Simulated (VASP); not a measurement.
Crystal: CdSe.

```xyz
4
Lattice="4.3000 0.0000 0.0000 -2.1500 3.7239 0.0000 0.0000 0.0000 7.0110" Properties=species:S:1:pos:R:3 pbc="T T T"
Cd    0.0000    2.4826    0.0000
Cd    2.1500    1.2413    3.5055
Se    0.0000    2.4826    2.6361
Se    2.1500    1.2413    6.1416
```

```yaml
Program: VASP 6.6.1
Task: relaxation of cell and atoms
Functional: r2SCAN
Potentials_or_basis: VASP PAW PBE potentials, release 64 (Cd, Se)
Cutoff: 600 eV
k_mesh: 9 × 9 × 4
Occupations: gaussian, width 0.02 eV
Spin: no spin polarisation
```

At the start: pressure 1.8 GPa; volume 28.07 Å³/atom.

Problem. How do energy, volume and symmetry change on relaxing?

Solution. Over 6 steps the energy falls by 4.8 meV/atom and the volume is 28.98 Å³/atom (+3.2 %); space group P6_3mc (No. 186, to 0.1 Å) before and after.

Step by step:
```csv
step,energy change (eV),largest force (eV/Å),pressure (GPa),volume (Å³)
1,0.0000,0.0050,1.76,112.27
2,-0.0164,0.0009,-0.63,117.36
3,-0.0193,0.0004,0.01,115.89
4,-0.0193,0.0003,-0.03,115.96
5,-0.0193,0.0009,0.01,115.88
6,-0.0193,0.0008,0.01,115.90
```

Final structure:
```yaml
crystal:
  lattice:
    - [4.34571, 0.00000, 0.00000]
    - [-2.17286, 3.76350, 0.00000]
    - [0.00000, 0.00000, 7.08652]
  atoms:
    - { symbol: Cd, position: [0.33333, 0.66667, 0.00003] }
    - { symbol: Cd, position: [0.66667, 0.33333, 0.50003] }
    - { symbol: Se, position: [0.33333, 0.66667, 0.37597] }
    - { symbol: Se, position: [0.66667, 0.33333, 0.87597] }
```

Caveat: the PAW data sets were made with another functional, which shifts forces and pressure a little.

Time and hardware: the r2SCAN cell relaxation behind this (4 atoms in its input) took 21 min of wall time on one MPI rank of AMD EPYC 7R13 (Zen 3). The command was `mpirun -np 1 vasp_std > vasp.out`. The host was shared, so the time is rough.
